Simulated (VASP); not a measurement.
# Bi (Fm-3m) in VASP: single point with PBE

Aim: the single point of Bi with PBE.

All numbers are computed with VASP 6.6.1; they aren't measurements. Logs are shortened: lines on timing, memory, paths and dates and some standing lists are left out, and cuts for length are marked.

## 1. The cell of the first run

It takes space group Fm-3m (No. 225, cubic). The conventional cell has a = 5.060 Å, b = 5.060 Å, c = 5.060 Å, α = 90.00°, β = 90.00°, γ = 90.00°. Bi (site symmetry m-3m) has 12 Bi at 3.58 Å within 4.7 Å.

This isn't the form of Bi at room conditions, which is rhombohedral.

## 2. Single point, PBE

File POSCAR:

```
Bi
1.0
    0.0000000000      2.5300400000      2.5300400000
    2.5300400000      0.0000000000      2.5300400000
    2.5300400000      2.5300400000      0.0000000000
Bi
1
Direct
    0.0000000000      0.0000000000      0.0000000000
```

File INCAR.step1:

```
  PREC = Accurate
  ENCUT = 400
  EDIFF = 1E-6
  ISMEAR = -1
  SIGMA = 0.1
  LREAL = F
  LASPH = T
  NELM = 120
  ALGO = Normal
  ISIF = 2
  LWAVE = F
  LCHARG = T
  GGA = PE
  NBANDS = 14
  GGA_COMPAT = F
  NEDOS = 2001
  LORBIT = 11
```

File KPOINTS.step1:

```
Automatic mesh
0
Gamma
  11 11 11
```

File INCAR.step2:

```
  PREC = Accurate
  ENCUT = 400
  EDIFF = 1E-6
  ISMEAR = -5
  SIGMA = 0.1
  LREAL = F
  LASPH = T
  NELM = 120
  ALGO = Normal
  ISIF = 2
  LWAVE = F
  LCHARG = F
  GGA = PE
  LORBIT = 11
  NBANDS = 14
  NEDOS = 2001
  ICHARG = 11
  GGA_COMPAT = F
```

File KPOINTS.step2:

```
Automatic mesh
0
Gamma
  17 17 17
```

Potentials or basis: VASP PAW PBE potentials, release 64 (Bi_d).

Started as:

```bash
cat potpaw_PBE.64/Bi_d/POTCAR > POTCAR
cp INCAR.step1 INCAR
cp KPOINTS.step1 KPOINTS
mpirun -np 1 vasp_std > vasp.out
cp INCAR.step2 INCAR
cp KPOINTS.step2 KPOINTS
mpirun -np 1 vasp_std > vasp.out
```

OUTCAR:

```text
PREC = Accurate
   ENCUT = 400
   EDIFF = 1E-6
   ISMEAR = -5
   LREAL = F
   LASPH = T
   NELM = 120
   ISIF = 2
   GGA = PE
   LORBIT = 11
   ICHARG = 11

 ion  position               nearest neighbor table
   1  0.000  0.000  0.000-

  LATTYP: Found a face centered cubic cell.
 ALAT       =     5.0600800000

  Lattice vectors:

 A1 = (   0.0000000000,   2.5300400000,   2.5300400000)
 A2 = (   2.5300400000,   0.0000000000,   2.5300400000)
 A3 = (   2.5300400000,   2.5300400000,   0.0000000000)

Analysis of symmetry for initial positions (statically):
=====================================================================
 Subroutine PRICEL returns:
 Original cell was already a primitive cell.

 Routine SETGRP: Setting up the symmetry group for a
 face centered cubic supercell.

 Subroutine GETGRP returns: Found 48 space group operations
 (whereof 48 operations were pure point group operations)
 out of a pool of 48 trial point group operations.

The static configuration has the point symmetry O_h .

Analysis of symmetry for dynamics (positions and initial velocities):
=====================================================================
 Subroutine PRICEL returns:
 Original cell was already a primitive cell.

 Routine SETGRP: Setting up the symmetry group for a
 face centered cubic supercell.

 Subroutine GETGRP returns: Found 48 space group operations
 (whereof 48 operations were pure point group operations)
 out of a pool of 48 trial point group operations.

The dynamic configuration has the point symmetry O_h .

 Subroutine INISYM returns: Found 48 space group operations
 (whereof 48 operations are pure point group operations),
 and found     1 'primitive' translations

----------------------------------------------------------------------------------------

                                     Primitive cell

  volume of cell :      32.3901

  direct lattice vectors                    reciprocal lattice vectors
     0.000000000  2.530040000  2.530040000    -0.197625334  0.197625334  0.197625334
     2.530040000  0.000000000  2.530040000     0.197625334 -0.197625334  0.197625334
     2.530040000  2.530040000  0.000000000     0.197625334  0.197625334 -0.197625334

  length of vectors
     3.578016881  3.578016881  3.578016881     0.342297119  0.342297119  0.342297119

  position of ions in fractional coordinates (direct lattice)
     0.000000000  0.000000000  0.000000000

  ion indices of the primitive-cell ions
   primitive index   ion index
                 1           1

----------------------------------------------------------------------------------------

 KPOINTS: Automatic mesh

Automatic generation of k-mesh.
 Grid dimensions read from file:
 generate k-points for:   17   17   17

 Generating k-lattice:

  Cartesian coordinates                     Fractional coordinates (reciprocal lattice)
    -0.011625020  0.011625020  0.011625020     0.058823529  0.000000000  0.000000000
     0.011625020 -0.011625020  0.011625020     0.000000000  0.058823529  0.000000000
     0.011625020  0.011625020 -0.011625020     0.000000000  0.000000000  0.058823529

  Length of vectors
     0.020135125  0.020135125  0.020135125

  Shift w.r.t. Gamma in fractional coordinates (k-lattice)
     0.000000000  0.000000000  0.000000000

 TETIRR: Found    693 inequivalent tetrahedra from    29478

 Subroutine IBZKPT returns following result:
 ===========================================

 Found    165 irreducible k-points:

 Following reciprocal coordinates:
            Coordinates               Weight
  0.000000  0.000000  0.000000      1.000000
  0.058824  0.000000  0.000000      8.000000
  0.117647  0.000000  0.000000      8.000000
  0.176471  0.000000  0.000000      8.000000
  0.235294  0.000000  0.000000      8.000000
  0.294118  0.000000  0.000000      8.000000
[... 16 lines left out ...]
 -0.176471  0.058824  0.000000     24.000000
 -0.117647  0.058824  0.000000     24.000000
 [... further k-points ...]
   k-points           NKPTS =    165   k-points in BZ     NKDIM =    165   number of bands    NBANDS=     14
   number of dos      NEDOS =   2001   number of ions     NIONS =      1
   total plane-waves  NPLWV =  13824
   dimension x,y,z NGX =    24 NGY =   24 NGZ =   24
   dimension x,y,z NGXF=    48 NGYF=   48 NGZF=   48
   ions per type =               1
   NGX,Y,Z   is equivalent  to a cutoff of  11.15, 11.15, 11.15 a.u.
   NGXF,Y,Z  is equivalent  to a cutoff of  22.30, 22.30, 22.30 a.u.
 SYSTEM =  unknown system
   PREC   = accura    normal or accurate (medium, high low for compatibility)
   ISTART =      0    job   : 0-new  1-cont  2-samecut
   ICHARG =     11    charge: 1-file 2-atom 10-const
   ISPIN  =      1    spin polarized calculation?
   LNONCOLLINEAR =      F non collinear calculations
   LSORBIT =      F    spin-orbit coupling
   LASPH  =      T    aspherical Exc in radial PAW
   ENCUT  =  400.0 eV  29.40 Ry    5.42 a.u.   5.83  5.83  5.83*2*pi/ulx,y,z
   NELM   =    120;   NELMIN=  2; NELMDL=  0     # of ELM steps
   EDIFF  = 0.1E-05   stopping-criterion for ELM
   LREAL  =      F    real-space projection
   EDIFFG = 0.1E-04   stopping-criterion for IOM
   NSW    =      0    number of steps for IOM
   IBRION =     -1    ionic relax: 0-MD 1-quasi-New 2-CG
   NFREE  =      0    steps in history (QN), initial steepest desc. (CG)
   ISIF   =      2    stress and relaxation
   ISYM   =      2    0-nonsym 1-usesym 2-fastsym
   POTIM  = 0.5000    time-step for ionic-motion
   TEBEG  =    0.0;   TEEND  =   0.0 temperature during run
   PSTRESS=    0.0 pullay stress
   NELECT =      15.0000    total number of electrons
   NUPDOWN=      -1.0000    fix difference up-down
   EMIN   =  10.00;   EMAX   =-10.00  energy-range for DOS
   EFERMI =   0.00;   METHOD = LEGACY
   ISMEAR =    -5;   SIGMA  =   0.10  broadening in eV -4-tet -1-fermi 0-gaus
   EFERMI_NEDOS =   21; number of points for ismear=-14 and -15
   IALGO  =     38    algorithm
   IMIX   =      4    mixing-type and parameters
     AMIX     =   0.40;   BMIX     =  1.00
     AMIX_MAG =   1.60;   BMIX_MAG =  1.00
  volume/ion in A,a.u.               =      32.39       218.58
  Fermi-wavevector in a.u.,A,eV,Ry     =   1.266586  2.393500 21.826996  1.604239
  Thomas-Fermi vector in A             =   2.399779
   LORBIT       =     11    0 simple, 1 ext, 2 COOP (PROOUT), +10 PAW based schemes
   GGA     = PE    functional components
   LHFCALC =     F    Hartree Fock is set to
   AEXX    =    0.0000 exact exchange contribution
   IVDW    =     0    specifies the selected vdW correction
   LEPSILON=     F    determine dielectric tensor
   LRPA    =     F    only Hartree local field effects (RPA)
 non-spin polarized calculation
 Fermi weights with tetrahedron method with Bloechl corrections
  energy-cutoff  :      400.00
  volume of cell :       32.39
 maximum number of plane-waves:       609

 number of electron      14.9999991 magnetization

 Free energy of the ion-electron system (eV)
  ---------------------------------------------------
  ext. energy  EPLUGINS =         0.00000000
  ---------------------------------------------------
  free energy    TOTEN  =        -3.70174477 eV

  energy without entropy =       -3.70174477  energy(sigma->0) =       -3.70174477

 E-fermi :   7.5579     XC(G=0): -10.1058

 val. band max:        7.5421054806   @ k =  -0.4706   0.4706   0.0588
 cond. band min:       7.5222814225   @ k =  -0.4706   0.4118   0.1176
 fundamental gap:     -0.0198240580
 Fermi energy:         7.5578845138

 k-point     1 :       0.0000    0.0000    0.0000
  band No.  band energies     occupation
      1     -15.5614      2.00000
      2     -15.5614      2.00000
      3     -15.5614      2.00000
      4     -15.5005      2.00000
      5     -15.5005      2.00000
      6      -5.8244      2.00000
      7      12.1934      0.00000
      8      12.1934      0.00000
      9      12.1934      0.00000
     10      15.9012      0.00000
     11      16.5980      0.00000
     12      18.1125      0.00000
     13      18.1125      0.00000
     14      18.1125      0.00000

 k-point     2 :       0.0588    0.0000    0.0000
  band No.  band energies     occupation
      1     -15.5609      2.00000
      2     -15.5589      2.00000
      3     -15.5589      2.00000
      4     -15.5004      2.00000
      5     -15.5004      2.00000
      6      -5.7677      2.00000
      7      11.4662      0.00000
      8      12.1256      0.00000
      9      12.1256      0.00000
     10      16.1162      0.00000
     11      16.5085      0.00000
     12      18.2353      0.00000
     13      18.2353      0.00000
     14      18.9210      0.00000

 k-point     3 :       0.1176    0.0000    0.0000
  band No.  band energies     occupation
      1     -15.5597      2.00000
      2     -15.5529      2.00000
      3     -15.5529      2.00000
      4     -15.4996      2.00000
      5     -15.4996      2.00000
      6      -5.5985      2.00000
      7       9.9918      0.00000
      8      11.9425      0.00000
      9      11.9425      0.00000
     10      15.6225      0.00000
     11      17.4560      0.00000
     12      18.5414      0.00000
     13      18.5414      0.00000
     14      19.6118      0.00000
[... 324 lines left out ...]
 k-point    23 :      -0.1765    0.0588    0.0000
  band No.  band energies     occupation
      1     -15.5585      2.00000
      2     -15.5434      2.00000
      3     -15.5425      2.00000
      4     -15.5004      2.00000
      5     -15.4851      2.00000
      6      -5.1569      2.00000
      7       7.8250      0.55643
      8      10.7534      0.00000
      9      11.9316      0.00000
     10      15.4914      0.00000
     11      17.7914      0.00000
     12      18.2707      0.00000
     13      18.3939      0.00000
     14      19.3093      0.00000

 k-point    24 :      -0.1176    0.0588    0.0000
  band No.  band energies     occupation
      1     -15.5605      2.00000
      2     -15.5496      2.00000
      3     -15.5464      2.00000
      4     -15.5037      2.00000
      5     -15.4936      2.00000
      6      -5.4680      2.00000
      7       9.3769      0.00000
      8      11.1204      0.00000
      9      12.1375      0.00000
     10      15.7749      0.00000
     11      17.4066      0.00000
     12      18.3770      0.00000
     13      18.6489      0.00000
     14      19.2844      0.00000

 [... further k-points ...]

------------------------ aborting loop because EDIFF is reached ----------------------------------------

  FORCE on cell =-STRESS in cart. coord.  units (eV):
  Direction    XX          YY          ZZ          XY          YZ          ZX
  --------------------------------------------------------------------------------------
  -------------------------------------------------------------------------------------
  Total       -0.2483488     -0.2483488     -0.2483488     -0.0000000      0.0000000      0.0000000
  in kB      -12.2845830    -12.2845830    -12.2845830     -0.0000000      0.0000000      0.0000000
  external PRESSURE =     -12.2845830 kB  Pullay stress =       0.0000000 kB

 VOLUME and BASIS-vectors are now :
 -----------------------------------------------------------------------------
  energy-cutoff  :      400.00
  volume of cell :       32.39
      direct lattice vectors                 reciprocal lattice vectors
     0.000000000  2.530040000  2.530040000    -0.197625334  0.197625334  0.197625334
     2.530040000  0.000000000  2.530040000     0.197625334 -0.197625334  0.197625334
     2.530040000  2.530040000  0.000000000     0.197625334  0.197625334 -0.197625334

 POSITION                                       TOTAL-FORCE (eV/Angst)
 -----------------------------------------------------------------------------------
      0.00000      0.00000      0.00000        -0.000000     -0.000000     -0.000000
 -----------------------------------------------------------------------------------
    total drift:                               -0.000000      0.000000     -0.000000

  FREE ENERGIE OF THE ION-ELECTRON SYSTEM (eV)
  ---------------------------------------------------
  free  energy   TOTEN  =        -3.7017447666 eV

  energy  without entropy=       -3.7017447666  energy(sigma->0) =       -3.70174477

 total charge

# of ion       s       p       d       tot
------------------------------------------
    1        1.563   1.224   9.917  12.705
```

Run time: 22 s. Hardware: 1 thread of Intel Xeon (Emerald Rapids), shared host; peak memory 0.16 GiB.

Results:

* Valence electrons inside the program's atomic spheres: Bi 12.71

Levels at points of the mesh, in eV from the Fermi level:
```tsv
k point	band 4	band 5	band 6	band 7	band 8	band 9	band 10	band 11
(0.00, 0.00, 0.00)	-23.06	-23.06	-13.38	4.64	4.64	4.64	8.34	9.04
```

Caveat: spin-orbit coupling is left out, which moves the levels of the heavy elements.
